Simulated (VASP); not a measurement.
# Sc (Im-3m) in VASP: single point with PBE

Aim: the single point of Sc with PBE.

Program: VASP 6.6.1. These are calculated values, not measurements. Logs are shortened: lines on timing, memory, paths and dates and some standing lists are left out, and cuts for length are marked.

### 1 The cell of the first run

It takes space group Im-3m (No. 229, cubic). Conventional cell: a = 3.677 Å, b = 3.677 Å, c = 3.677 Å, α = 90.00°, β = 90.00°, γ = 90.00°. Within 4.2 Å of Sc (site symmetry m-3m) lie 14 Sc at 3.18 to 3.68 Å.

This isn't the form of Sc at room conditions, which is hcp.

### 2 Single point, PBE

Contents of POSCAR:

```
Sc
1.0
   -1.8387250818      1.8387250818      1.8387250818
    1.8387250818     -1.8387250818      1.8387250818
    1.8387250818      1.8387250818     -1.8387250818
Sc
1
Direct
    0.0000000000      0.0000000000      0.0000000000
```

Contents of INCAR.step1:

```
SYSTEM = Sc
PREC = Accurate
ENCUT = 400
EDIFF = 1E-6
ISMEAR = -1
SIGMA = 0.05
LREAL = .False.
LASPH = .True.
NELM = 120
ALGO = Normal
ISIF = 2
LWAVE = .False.
LCHARG = .True.
LMAXMIX = 4
GGA = PE
NBANDS = 12
GGA_COMPAT = .False.
NEDOS = 2001
LORBIT = 11
```

Contents of KPOINTS.step1:

```
Automatic mesh
0
Gamma
  13 13 13
  0 0 0
```

Contents of INCAR.step2:

```
SYSTEM = Sc
PREC = Accurate
ENCUT = 400
EDIFF = 1E-6
ISMEAR = -5
SIGMA = 0.05
LREAL = .False.
LASPH = .True.
NELM = 120
ALGO = Normal
ISIF = 2
LWAVE = .False.
LCHARG = .False.
LMAXMIX = 4
GGA = PE
LORBIT = 11
NEDOS = 1001
ICHARG = 11
GGA_COMPAT = .False.
```

Contents of KPOINTS.step2:

```
Automatic mesh
0
Gamma
  20 20 20
  0 0 0
```

Potentials or basis: VASP PAW PBE potentials, release 64 (Sc_sv).

Run with:

```bash
$ cat potpaw_PBE.64/Sc_sv/POTCAR > POTCAR
$ cp INCAR.step1 INCAR
$ cp KPOINTS.step1 KPOINTS
$ mpirun -np 1 vasp_std > vasp.out
$ cp INCAR.step2 INCAR
$ cp KPOINTS.step2 KPOINTS
$ mpirun -np 1 vasp_std > vasp.out
```

OUTCAR:

```text
SYSTEM = Sc
   PREC = Accurate
   ENCUT = 400
   EDIFF = 1E-6
   ISMEAR = -5
   LREAL = .False.
   LASPH = .True.
   NELM = 120
   ISIF = 2
   GGA = PE
   LORBIT = 11
   ICHARG = 11

 ion  position               nearest neighbor table
   1  0.000  0.000  0.000-

  LATTYP: Found a body centered cubic cell.
 ALAT       =     3.6774501636

  Lattice vectors:

 A1 = (  -1.8387250818,   1.8387250818,   1.8387250818)
 A2 = (   1.8387250818,  -1.8387250818,   1.8387250818)
 A3 = (   1.8387250818,   1.8387250818,  -1.8387250818)

Analysis of symmetry for initial positions (statically):
=====================================================================
 Subroutine PRICEL returns:
 Original cell was already a primitive cell.

 Routine SETGRP: Setting up the symmetry group for a
 body centered cubic supercell.

 Subroutine GETGRP returns: Found 48 space group operations
 (whereof 48 operations were pure point group operations)
 out of a pool of 48 trial point group operations.

The static configuration has the point symmetry O_h .

Analysis of symmetry for dynamics (positions and initial velocities):
=====================================================================
 Subroutine PRICEL returns:
 Original cell was already a primitive cell.

 Routine SETGRP: Setting up the symmetry group for a
 body centered cubic supercell.

 Subroutine GETGRP returns: Found 48 space group operations
 (whereof 48 operations were pure point group operations)
 out of a pool of 48 trial point group operations.

The dynamic configuration has the point symmetry O_h .

 Subroutine INISYM returns: Found 48 space group operations
 (whereof 48 operations are pure point group operations),
 and found     1 'primitive' translations

----------------------------------------------------------------------------------------

                                     Primitive cell

  volume of cell :      24.8663

  direct lattice vectors                    reciprocal lattice vectors
    -1.838725082  1.838725082  1.838725082     0.000000000  0.271927546  0.271927546
     1.838725082 -1.838725082  1.838725082     0.271927546  0.000000000  0.271927546
     1.838725082  1.838725082 -1.838725082     0.271927546  0.271927546  0.000000000

  length of vectors
     3.184765263  3.184765263  3.184765263     0.384563624  0.384563624  0.384563624

  position of ions in fractional coordinates (direct lattice)
     0.000000000  0.000000000  0.000000000

  ion indices of the primitive-cell ions
   primitive index   ion index
                 1           1

----------------------------------------------------------------------------------------

 KPOINTS: Automatic mesh

Automatic generation of k-mesh.
 Grid dimensions read from file:
 generate k-points for:   20   20   20

 Generating k-lattice:

  Cartesian coordinates                     Fractional coordinates (reciprocal lattice)
     0.000000000  0.013596377  0.013596377     0.050000000  0.000000000  0.000000000
     0.013596377  0.000000000  0.013596377     0.000000000  0.050000000  0.000000000
     0.013596377  0.013596377  0.000000000     0.000000000  0.000000000  0.050000000

  Length of vectors
     0.019228181  0.019228181  0.019228181

  Shift w.r.t. Gamma in fractional coordinates (k-lattice)
     0.000000000  0.000000000  0.000000000

 TETIRR: Found   9408 inequivalent tetrahedra from    48000

 Subroutine IBZKPT returns following result:
 ===========================================

 Found    256 irreducible k-points:

 Following reciprocal coordinates:
            Coordinates               Weight
  0.000000  0.000000  0.000000      1.000000
  0.050000  0.000000  0.000000     12.000000
  0.100000  0.000000  0.000000     12.000000
  0.150000  0.000000  0.000000     12.000000
  0.200000  0.000000  0.000000     12.000000
  0.250000  0.000000  0.000000     12.000000
[... 16 lines left out ...]
  0.200000  0.100000 -0.000000     48.000000
  0.250000  0.100000  0.000000     48.000000
 [... further k-points ...]
   k-points           NKPTS =    256   k-points in BZ     NKDIM =    256   number of bands    NBANDS=      9
   number of dos      NEDOS =   1001   number of ions     NIONS =      1
   total plane-waves  NPLWV =  13824
   dimension x,y,z NGX =    24 NGY =   24 NGZ =   24
   dimension x,y,z NGXF=    48 NGYF=   48 NGZF=   48
   ions per type =               1
   NGX,Y,Z   is equivalent  to a cutoff of  12.53, 12.53, 12.53 a.u.
   NGXF,Y,Z  is equivalent  to a cutoff of  25.06, 25.06, 25.06 a.u.
 SYSTEM =  Sc
   PREC   = accura    normal or accurate (medium, high low for compatibility)
   ISTART =      0    job   : 0-new  1-cont  2-samecut
   ICHARG =     11    charge: 1-file 2-atom 10-const
   ISPIN  =      1    spin polarized calculation?
   LNONCOLLINEAR =      F non collinear calculations
   LSORBIT =      F    spin-orbit coupling
   LASPH  =      T    aspherical Exc in radial PAW
   ENCUT  =  400.0 eV  29.40 Ry    5.42 a.u.   5.19  5.19  5.19*2*pi/ulx,y,z
   NELM   =    120;   NELMIN=  2; NELMDL=  0     # of ELM steps
   EDIFF  = 0.1E-05   stopping-criterion for ELM
   LREAL  =      F    real-space projection
   EDIFFG = 0.1E-04   stopping-criterion for IOM
   NSW    =      0    number of steps for IOM
   IBRION =     -1    ionic relax: 0-MD 1-quasi-New 2-CG
   NFREE  =      0    steps in history (QN), initial steepest desc. (CG)
   ISIF   =      2    stress and relaxation
   ISYM   =      2    0-nonsym 1-usesym 2-fastsym
   POTIM  = 0.5000    time-step for ionic-motion
   TEBEG  =    0.0;   TEEND  =   0.0 temperature during run
   PSTRESS=    0.0 pullay stress
   NELECT =      11.0000    total number of electrons
   NUPDOWN=      -1.0000    fix difference up-down
   EMIN   =  10.00;   EMAX   =-10.00  energy-range for DOS
   EFERMI =   0.00;   METHOD = LEGACY
   ISMEAR =    -5;   SIGMA  =   0.05  broadening in eV -4-tet -1-fermi 0-gaus
   EFERMI_NEDOS =   21; number of points for ismear=-14 and -15
   IALGO  =     38    algorithm
   IMIX   =      4    mixing-type and parameters
     AMIX     =   0.40;   BMIX     =  1.00
     AMIX_MAG =   1.60;   BMIX_MAG =  1.00
  volume/ion in A,a.u.               =      24.87       167.81
  Fermi-wavevector in a.u.,A,eV,Ry     =   1.247390  2.357225 21.170418  1.555982
  Thomas-Fermi vector in A             =   2.381524
   LORBIT       =     11    0 simple, 1 ext, 2 COOP (PROOUT), +10 PAW based schemes
   GGA     = PE    functional components
   LHFCALC =     F    Hartree Fock is set to
   AEXX    =    0.0000 exact exchange contribution
   IVDW    =     0    specifies the selected vdW correction
   LEPSILON=     F    determine dielectric tensor
   LRPA    =     F    only Hartree local field effects (RPA)
 non-spin polarized calculation
 Fermi weights with tetrahedron method with Bloechl corrections
  energy-cutoff  :      400.00
  volume of cell :       24.87
 maximum number of plane-waves:       466
 NGX is ok and might be reduce to    24

 number of electron      11.0000001 magnetization

 Free energy of the ion-electron system (eV)
  ---------------------------------------------------
  ext. energy  EPLUGINS =         0.00000000
  ---------------------------------------------------
  free energy    TOTEN  =        -6.14423652 eV

  energy without entropy =       -6.14423652  energy(sigma->0) =       -6.14423652

 E-fermi :   3.7459     XC(G=0):  -9.8475

 val. band max:        3.7428958818   @ k =   0.3000   0.2000   0.1000
 cond. band min:       3.7424121405   @ k =   0.2500   0.1500   0.1500
 fundamental gap:     -0.0004837413
 Fermi energy:         3.7459039018

 k-point     1 :       0.0000    0.0000    0.0000
  band No.  band energies     occupation
      1     -45.8719      2.00000
      2     -24.2878      2.00000
      3     -24.2878      2.00000
      4     -24.2878      2.00000
      5      -1.4792      2.00000
      6       5.1791      0.00000
      7       5.1791      0.00000
      8       5.1791      0.00000
      9       6.5687      0.00000

 k-point     2 :       0.0500    0.0000    0.0000
  band No.  band energies     occupation
      1     -45.8707      2.00000
      2     -24.2975      2.00000
      3     -24.2909      2.00000
      4     -24.2878      2.00000
      5      -1.4126      2.00000
      6       5.1458      0.00000
      7       5.1676      0.00000
      8       5.2279      0.00000
      9       6.5431      0.00000

 k-point     3 :       0.1000    0.0000    0.0000
  band No.  band energies     occupation
      1     -45.8664      2.00000
      2     -24.3254      2.00000
      3     -24.2997      2.00000
      4     -24.2879      2.00000
      5      -1.2154      2.00000
      6       5.0510      0.00000
      7       5.1208      0.00000
      8       5.3726      0.00000
      9       6.4329      0.00000

 k-point     4 :       0.1500    0.0000    0.0000
  band No.  band energies     occupation
      1     -45.8598      2.00000
      2     -24.3686      2.00000
      3     -24.3134      2.00000
      4     -24.2881      2.00000
      5      -0.8963      2.00000
      6       4.9083      0.00000
      7       5.0093      0.00000
      8       5.6070      0.00000
      9       6.3415      0.00000
[... 205 lines left out ...]
 k-point    22 :       0.1500    0.1000    0.0000
  band No.  band energies     occupation
      1     -45.8480      2.00000
      2     -24.4407      2.00000
      3     -24.3294      2.00000
      4     -24.2997      2.00000
      5      -0.2911      2.00000
      6       4.6913      0.00000
      7       4.7127      0.00000
      8       6.0822      0.00000
      9       6.2104      0.00000

 k-point    23 :       0.2000    0.1000   -0.0000
  band No.  band energies     occupation
      1     -45.8391      2.00000
      2     -24.4930      2.00000
      3     -24.3504      2.00000
      4     -24.3009      2.00000
      5       0.2101      2.00000
      6       4.4636      0.00000
      7       4.5358      0.00000
      8       6.2272      0.00000
      9       6.5337      0.00000

 k-point    24 :       0.2500    0.1000    0.0000
  band No.  band energies     occupation
      1     -45.8301      2.00000
      2     -24.5444      2.00000
      3     -24.3721      2.00000
      4     -24.3017      2.00000
      5       0.7589      2.00000
      6       4.2349      0.00000
      7       4.3714      0.00000
      8       6.2988      0.00000
      9       6.7991      0.00000

 [... further k-points ...]
[... 5 lines left out ...]
  --------------------------------------------------------------------------------------
  -------------------------------------------------------------------------------------
  Total       -0.0577505     -0.0577505     -0.0577505      0.0000000     -0.0000000     -0.0000000
  in kB       -3.7209667     -3.7209667     -3.7209667      0.0000000     -0.0000000     -0.0000000
  external PRESSURE =      -3.7209667 kB  Pullay stress =       0.0000000 kB

 VOLUME and BASIS-vectors are now :
 -----------------------------------------------------------------------------
  energy-cutoff  :      400.00
  volume of cell :       24.87
      direct lattice vectors                 reciprocal lattice vectors
    -1.838725082  1.838725082  1.838725082     0.000000000  0.271927546  0.271927546
     1.838725082 -1.838725082  1.838725082     0.271927546  0.000000000  0.271927546
     1.838725082  1.838725082 -1.838725082     0.271927546  0.271927546  0.000000000

 POSITION                                       TOTAL-FORCE (eV/Angst)
 -----------------------------------------------------------------------------------
      0.00000      0.00000      0.00000        -0.000000     -0.000000      0.000000
 -----------------------------------------------------------------------------------
    total drift:                                0.000000     -0.000000      0.000000

  FREE ENERGIE OF THE ION-ELECTRON SYSTEM (eV)
  ---------------------------------------------------
  free  energy   TOTEN  =        -6.1442365237 eV

  energy  without entropy=       -6.1442365237  energy(sigma->0) =       -6.14423652

 total charge

# of ion       s       p       d       tot
------------------------------------------
    1        2.267   6.109   0.977   9.353
```

It took 45 s on 1 thread of Intel Xeon 8259CL, shared host; peak memory 0.17 GiB.

Results:

```yaml
Valence_electrons_inside_the_program's_atomic_spheres: Sc 9.35
```

Levels at points of the mesh, in eV from the Fermi level:
| k point | band 3 | band 4 | band 5 | band 6 | band 7 | band 8 |
| --- | --- | --- | --- | --- | --- | --- |
| (0.00, 0.00, 0.00) | -28.03 | -28.03 | -5.23 | 1.43 | 1.43 | 1.43 |
| (0.50, 0.00, 0.00) | -28.16 | -28.04 | -1.77 | 0.28 | 0.42 | 2.79 |
| (0.50, 0.50, 0.50) | -28.30 | -28.30 | -1.21 | -1.21 | 3.81 | 3.81 |

Caveat: tetrahedron occupations give inexact forces and stress in metals.
